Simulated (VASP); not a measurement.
# InAs (Cmcm) in VASP: electric field gradients with r2SCAN

Aim: the electric field gradients of InAs with r2SCAN.

All numbers are computed with VASP 6.6.1; they aren't measurements. Logs are shortened: lines on timing, memory, paths and dates and some standing lists are left out, and cuts for length are marked.

### Step 1. The cell of the first run

Symmetry: Cmcm, No. 63, orthorhombic system. The conventional cell has a = 5.727 Å, b = 5.973 Å, c = 16.950 Å, α = 90.00°, β = 90.00°, γ = 90.00°. Within 3.7 Å of In (site symmetry m) lie 6 As at 2.84 to 3.38 Å and 2 In at 3.23 to 3.48 Å. In (site symmetry m2m) has 6 As at 2.86 to 3.15 Å and 2 In at 3.48 Å within 3.8 Å. As (site symmetry m) has 1 As at 2.53 Å and 6 In at 2.89 to 3.38 Å within 3.4 Å. As (site symmetry m2m) has 6 In at 2.84 to 3.05 Å and 2 As at 3.76 Å within 3.8 Å.

### Step 2. Electric field gradients, r2SCAN

The input, POSCAR:

```
InAs
1.0
    2.8634200000     -2.9864700000      0.0000000000
    2.8634200000      2.9864700000      0.0000000000
    0.0000000000      0.0000000000     16.9504400000
In As
6 6
Direct
    0.5865100000      0.4134900000      0.5902800000
    0.0468300000      0.9531700000      0.2500000000
    0.5865100000      0.4134900000      0.9097200000
    0.9531700000      0.0468300000      0.7500000000
    0.4134900000      0.5865100000      0.0902800000
    0.4134900000      0.5865100000      0.4097200000
    0.0761000000      0.9239000000      0.5695500000
    0.4427400000      0.5572600000      0.7500000000
    0.9239000000      0.0761000000      0.4304500000
    0.5572600000      0.4427400000      0.2500000000
    0.9239000000      0.0761000000      0.0695500000
    0.0761000000      0.9239000000      0.9304500000
```

The input, INCAR.step1:

```
ALGO = Normal
EDIFF = 1E-5
ENCUT = 440
GGA = PE
GGA_COMPAT = False
ISMEAR = 0
LASPH = True
LCHARG = False
LREAL = False
LWAVE = True
NBANDS = 66
NELM = 120
PREC = Accurate
SIGMA = 0.01
```

The input, INCAR.step2:

```
ALGO = Normal
EDIFF = 1E-7
ENCUT = 440
GGA_COMPAT = False
ISIF = 2
ISMEAR = 0
ISTART = 1
LASPH = True
LCHARG = False
LEFG = True
LMIXTAU = True
LREAL = False
LWAVE = False
METAGGA = R2SCAN
NBANDS = 66
NELM = 120
PREC = Accurate
SIGMA = 0.01
```

The input, KPOINTS:

```
k-points
0
Gamma
  4 4 1
```

Potentials or basis: VASP PAW PBE potentials, release 64 (In_d, As).

The run is started by

```console
$ cat potpaw_PBE.64/In_d/POTCAR potpaw_PBE.64/As/POTCAR > POTCAR
$ cp INCAR.step1 INCAR
$ mpirun -np 1 vasp_std > vasp.out
$ cp INCAR.step2 INCAR
$ mpirun -np 1 vasp_std > vasp.out
```

OUTCAR:

```text
EDIFF = 1E-7
   ENCUT = 440
   ISIF = 2
   ISMEAR = 0
   ISTART = 1
   LASPH = True
   LREAL = False
   METAGGA = R2SCAN
   NELM = 120
   PREC = Accurate

 ion  position               nearest neighbor table
   1  0.587  0.413  0.590-   8 2.84   7 2.89   7 2.89   7 2.95   7 3.07   6 3.23   9 3.38   4 3.48
                             4 4.02   4 4.02
   2  0.047  0.953  0.250-  10 2.86  10 2.86  10 2.92  10 3.05  11 3.15   9 3.15   5 3.48   6 3.48
                             5 4.02   6 4.02   5 4.02   6 4.02
   3  0.587  0.413  0.910-   8 2.84  12 2.89  12 2.89  12 2.95  12 3.07   5 3.23  11 3.38   4 3.48
                             4 4.02   4 4.02
   4  0.953  0.047  0.750-   8 2.86   8 2.86   8 2.92   8 3.05   7 3.15  12 3.15   3 3.48   1 3.48
                             1 4.02   3 4.02   1 4.02   3 4.02
   5  0.413  0.587  0.090-  10 2.84  11 2.89  11 2.89  11 2.95  11 3.07   3 3.23  12 3.38   2 3.48
                             2 4.02   2 4.02
   6  0.413  0.587  0.410-  10 2.84   9 2.89   9 2.89   9 2.95   9 3.07   1 3.23   7 3.38   2 3.48
                             2 4.02   2 4.02
   7  0.076  0.924  0.570-   9 2.53   1 2.89   1 2.89   1 2.95   1 3.07   4 3.15   6 3.38
   8  0.443  0.557  0.750-   1 2.84   3 2.84   4 2.86   4 2.86   4 2.92   4 3.05
   9  0.924  0.076  0.430-   7 2.53   6 2.89   6 2.89   6 2.95   6 3.07   2 3.15   1 3.38
  10  0.557  0.443  0.250-   5 2.84   6 2.84   2 2.86   2 2.86   2 2.92   2 3.05
  11  0.924  0.076  0.070-  12 2.53   5 2.89   5 2.89   5 2.95   5 3.07   2 3.15   3 3.38
  12  0.076  0.924  0.930-  11 2.53   3 2.89   3 2.89   3 2.95   3 3.07   4 3.15   5 3.38

  LATTYP: Found a base centered orthorhombic cell.
 ALAT       =     5.7268400000
 B/A-ratio  =     1.0429730881
 C/A-ratio  =     2.9598242661

  Lattice vectors:

 A1 = (   2.8634200000,  -2.9864700000,   0.0000000000)
 A2 = (   2.8634200000,   2.9864700000,   0.0000000000)
 A3 = (   0.0000000000,   0.0000000000,  16.9504400000)

Analysis of symmetry for initial positions (statically):
=====================================================================
 Subroutine PRICEL returns:
 Original cell was already a primitive cell.

 Routine SETGRP: Setting up the symmetry group for a
 base centered orthorhombic supercell.

 Subroutine GETGRP returns: Found  8 space group operations
 (whereof  4 operations were pure point group operations)
 out of a pool of  8 trial point group operations.

The static configuration has the point symmetry C_2h.
 The point group associated with its full space group is D_2h.

Analysis of symmetry for dynamics (positions and initial velocities):
=====================================================================
 Subroutine PRICEL returns:
 Original cell was already a primitive cell.

 Routine SETGRP: Setting up the symmetry group for a
 base centered orthorhombic supercell.

 Subroutine GETGRP returns: Found  8 space group operations
 (whereof  4 operations were pure point group operations)
 out of a pool of  8 trial point group operations.

The dynamic configuration has the point symmetry C_2h.
 The point group associated with its full space group is D_2h.

 Subroutine INISYM returns: Found  8 space group operations
 (whereof  4 operations are pure point group operations),
 and found     1 'primitive' translations

----------------------------------------------------------------------------------------

                                     Primitive cell

  volume of cell :     289.9040

  direct lattice vectors                    reciprocal lattice vectors
     2.863420000 -2.986470000  0.000000000     0.174616368 -0.167421739  0.000000000
     2.863420000  2.986470000  0.000000000     0.174616368  0.167421739  0.000000000
     0.000000000  0.000000000 16.950440000     0.000000000  0.000000000  0.058995519

  length of vectors
     4.137411891  4.137411891 16.950440000     0.241910964  0.241910964  0.058995519

  position of ions in fractional coordinates (direct lattice)
     0.586510000  0.413490000  0.590280000
     0.046830000  0.953170000  0.250000000
     0.586510000  0.413490000  0.909720000
     0.953170000  0.046830000  0.750000000
     0.413490000  0.586510000  0.090280000
     0.413490000  0.586510000  0.409720000
     0.076100000  0.923900000  0.569550000
     0.442740000  0.557260000  0.750000000
     0.923900000  0.076100000  0.430450000
     0.557260000  0.442740000  0.250000000
     0.923900000  0.076100000  0.069550000
     0.076100000  0.923900000  0.930450000

  ion indices of the primitive-cell ions
   primitive index   ion index
                 1           1
[... 66 lines left out ...]
   LREAL  =      F    real-space projection
   EDIFFG = 0.1E-05   stopping-criterion for IOM
   NSW    =      0    number of steps for IOM
   IBRION =     -1    ionic relax: 0-MD 1-quasi-New 2-CG
   NFREE  =      0    steps in history (QN), initial steepest desc. (CG)
   ISIF   =      2    stress and relaxation
   ISYM   =      2    0-nonsym 1-usesym 2-fastsym
   POTIM  = 0.5000    time-step for ionic-motion
   TEBEG  =    0.0;   TEEND  =   0.0 temperature during run
   PSTRESS=    0.0 pullay stress
   NELECT =     108.0000    total number of electrons
   NUPDOWN=      -1.0000    fix difference up-down
   EMIN   =  10.00;   EMAX   =-10.00  energy-range for DOS
   EFERMI =   0.00;   METHOD = LEGACY
   ISMEAR =     0;   SIGMA  =   0.01  broadening in eV -4-tet -1-fermi 0-gaus
   EFERMI_NEDOS =   21; number of points for ismear=-14 and -15
   IALGO  =     38    algorithm
   IMIX   =      4    mixing-type and parameters
     AMIX     =   0.40;   BMIX     =  1.00
     AMIX_MAG =   1.60;   BMIX_MAG =  1.00
  volume/ion in A,a.u.               =      24.16       163.03
  Fermi-wavevector in a.u.,A,eV,Ry     =   1.177962  2.226026 18.879375  1.387595
  Thomas-Fermi vector in A             =   2.314300
   LORBIT       =      0    0 simple, 1 ext, 2 COOP (PROOUT), +10 PAW based schemes
   METAGGA = R2SCAN    functional components
   LHFCALC =     F    Hartree Fock is set to
   AEXX    =    0.0000 exact exchange contribution
   IVDW    =     0    specifies the selected vdW correction
   LEPSILON=     F    determine dielectric tensor
   LRPA    =     F    only Hartree local field effects (RPA)
 non-spin polarized calculation
 Gauss-broadening in eV      SIGMA  =   0.01
  energy-cutoff  :      440.00
  volume of cell :      289.90
 maximum number of plane-waves:      6120
   NGX = 15   NGY = 15   NGZ = 57

 number of electron     107.9999989 magnetization

 Free energy of the ion-electron system (eV)
  ---------------------------------------------------
  ext. energy  EPLUGINS =         0.00000000
  ---------------------------------------------------
  free energy    TOTEN  =      -224.77453708 eV

  energy without entropy =     -224.77341357  energy(sigma->0) =     -224.77397532

 E-fermi :   6.1034     XC(G=0): -10.6097

 val. band max:        6.0985918721   @ k =   0.5000   0.2500   0.0000
 cond. band min:       6.2604080279   @ k =   0.2500  -0.0000   0.0000
 fundamental gap:      0.1618161558
 Fermi energy:         6.1033612348

 k-point     1 :       0.0000    0.0000    0.0000
  band No.  band energies     occupation
      1      -9.3147      2.00000
      2      -9.2872      2.00000
      3      -9.2763      2.00000
      4      -9.1837      2.00000
      5      -9.1744      2.00000
      6      -9.1177      2.00000
[... 472 lines left out ...]
     65      11.4104      0.00000
     66      11.4410      0.00000

------------------------ aborting loop because EDIFF is reached ----------------------------------------

  FORCE on cell =-STRESS in cart. coord.  units (eV):
  Direction    XX          YY          ZZ          XY          YZ          ZX
  --------------------------------------------------------------------------------------
  -------------------------------------------------------------------------------------
  Total       -7.1390633     -0.9209143     -2.4244744      0.0000000     -0.0000000      0.0000000
  in kB      -39.4545988     -5.0895057    -13.3990501      0.0000000     -0.0000000      0.0000000
  external PRESSURE =     -19.3143849 kB  Pullay stress =       0.0000000 kB

 VOLUME and BASIS-vectors are now :
 -----------------------------------------------------------------------------
  energy-cutoff  :      440.00
  volume of cell :      289.90
      direct lattice vectors                 reciprocal lattice vectors
     2.863420000 -2.986470000  0.000000000     0.174616368 -0.167421739  0.000000000
     2.863420000  2.986470000  0.000000000     0.174616368  0.167421739  0.000000000
     0.000000000  0.000000000 16.950440000     0.000000000  0.000000000  0.058995519

 POSITION                                       TOTAL-FORCE (eV/Angst)
 -----------------------------------------------------------------------------------
      2.86342     -0.51672     10.00551         0.000000      0.050594     -0.019878
      2.86342      2.70676      4.23761         0.000000      0.120334      0.000000
      2.86342     -0.51672     15.42015         0.000000      0.050594      0.019878
      2.86342     -2.70676     12.71283         0.000000     -0.120334      0.000000
      2.86342      0.51672      1.53029         0.000000     -0.050594     -0.019878
      2.86342      0.51672      6.94493         0.000000     -0.050594      0.019878
      2.86342      2.53193      9.65412         0.000000      0.067654     -0.285980
      2.86342      0.34201     12.71283         0.000000     -0.052545      0.000000
      2.86342     -2.53193      7.29632         0.000000     -0.067654      0.285980
      2.86342     -0.34201      4.23761         0.000000      0.052545     -0.000000
      2.86342     -2.53193      1.17890         0.000000     -0.067654     -0.285980
      2.86342      2.53193     15.77154         0.000000      0.067654      0.285980
 -----------------------------------------------------------------------------------
    total drift:                                0.000000     -0.000000     -0.000000

  FREE ENERGIE OF THE ION-ELECTRON SYSTEM (eV)
  ---------------------------------------------------
  free  energy   TOTEN  =      -224.7745370780 eV

  energy  without entropy=     -224.7734135682  energy(sigma->0) =     -224.77397532

 Electric field gradients (V/A^2)
---------------------------------------------------------------------
 ion       V_xx      V_yy      V_zz      V_xy      V_xz      V_yz
---------------------------------------------------------------------
   1     -14.561    10.268     4.293     0.000     0.000    -2.610
   2     -73.814   -33.699   107.513    -0.000    -0.000     0.000
   3     -14.561    10.268     4.293    -0.000    -0.000     2.610
   4     -73.814   -33.699   107.513    -0.000    -0.000    -0.000
   5     -14.561    10.268     4.293    -0.000    -0.000     2.610
   6     -14.561    10.268     4.293     0.000     0.000    -2.610
   7     -29.059   -55.948    85.007    -0.000     0.000   -66.067
   8      15.128   -22.917     7.790     0.000    -0.000    -0.000
   9     -29.059   -55.948    85.007    -0.000     0.000   -66.067
  10      15.128   -22.917     7.790    -0.000     0.000     0.000
  11     -29.059   -55.948    85.007     0.000    -0.000    66.067
  12     -29.059   -55.948    85.007    -0.000    -0.000    66.067
---------------------------------------------------------------------

 Electric field gradients after diagonalization (V/A^2)
 (convention: |V_zz| > |V_xx| > |V_yy|)
----------------------------------------------------------------------
 ion       V_xx      V_yy      V_zz     asymmetry (V_yy - V_xx)/ V_zz
----------------------------------------------------------------------
   1      11.248     3.314   -14.561       0.545
   2     -73.814   -33.699   107.513       0.373
   3      11.248     3.314   -14.561       0.545
   4     -73.814   -33.699   107.513       0.373
   5      11.248     3.314   -14.561       0.545
   6      11.248     3.314   -14.561       0.545
   7     -82.073   -29.059   111.131       0.477
   8      15.128     7.790   -22.917       0.320
   9     -82.073   -29.059   111.131       0.477
  10      15.128     7.790   -22.917       0.320
  11     -82.073   -29.059   111.131       0.477
  12     -82.073   -29.059   111.131       0.477
----------------------------------------------------------------------

           NMR quadrupolar parameters

 Cq : quadrupolar parameter    Cq=e*Q*V_zz/h
 eta: asymmetry parameters     (V_yy - V_xx)/ V_zz
 Q  : nuclear electric quadrupole moment in mb (millibarn)
----------------------------------------------------------------------
 ion       Cq(MHz)       eta       Q (mb)
----------------------------------------------------------------------
   1      -0.035       0.545       1.000
   2       0.260       0.373       1.000
   3      -0.035       0.545       1.000
   4       0.260       0.373       1.000
   5      -0.035       0.545       1.000
   6      -0.035       0.545       1.000
   7       0.269       0.477       1.000
   8      -0.055       0.320       1.000
   9       0.269       0.477       1.000
  10      -0.055       0.320       1.000
  11       0.269       0.477       1.000
  12       0.269       0.477       1.000
----------------------------------------------------------------------
```

Wall time 14 min (1 thread of Oxide Virtual Turin-like, shared host); peak memory 0.34 GiB.

Results:

```
Free energy                             : -224.7745 eV
Pressure                                : -1.9 GPa
Largest force                           : 0.294 eV/Å
Band gap on the k mesh                  : zero (bands 54 and 55 overlap by 2.73 eV)
Largest electric field gradient by atom : In -14.6, +107.5 (each value once); As +111.1, -22.9 (each value once) V/Å²
```

Forces on the atoms (eV/Å):
```
In   0.000  0.051 -0.020
In   0.000  0.120  0.000
In   0.000  0.051  0.020
In   0.000 -0.120  0.000
In   0.000 -0.051 -0.020
In   0.000 -0.051  0.020
As   0.000  0.068 -0.286
As   0.000 -0.053  0.000
As   0.000 -0.068  0.286
As   0.000  0.053  0.000
As   0.000 -0.068 -0.286
As   0.000  0.068  0.286
```

Electric field gradients, principal values (V/Å²):
```tsv
atom	least	middle	greatest (by size)
1 In	3.314	11.248	-14.561
2 In	-33.699	-73.814	107.513
3 In	3.314	11.248	-14.561
4 In	-33.699	-73.814	107.513
5 In	3.314	11.248	-14.561
6 In	3.314	11.248	-14.561
7 As	-29.059	-82.073	111.131
8 As	7.790	15.128	-22.917
9 As	-29.059	-82.073	111.131
10 As	7.790	15.128	-22.917
11 As	-29.059	-82.073	111.131
12 As	-29.059	-82.073	111.131
```

Caveat: the k points lie up to 0.38 Å⁻¹ apart, too coarse for converged energies and pressures of a metal; without QUAD_EFG the Cq values of the log hold for a quadrupole moment of 1 mb, not for the nuclei; the PAW data sets were made with another functional, which shifts forces and pressure a little; spin-orbit coupling is left out, which moves the levels of the heavy elements.

The gap in the log of VASP goes by the Fermi energy; the results here count the filled bands.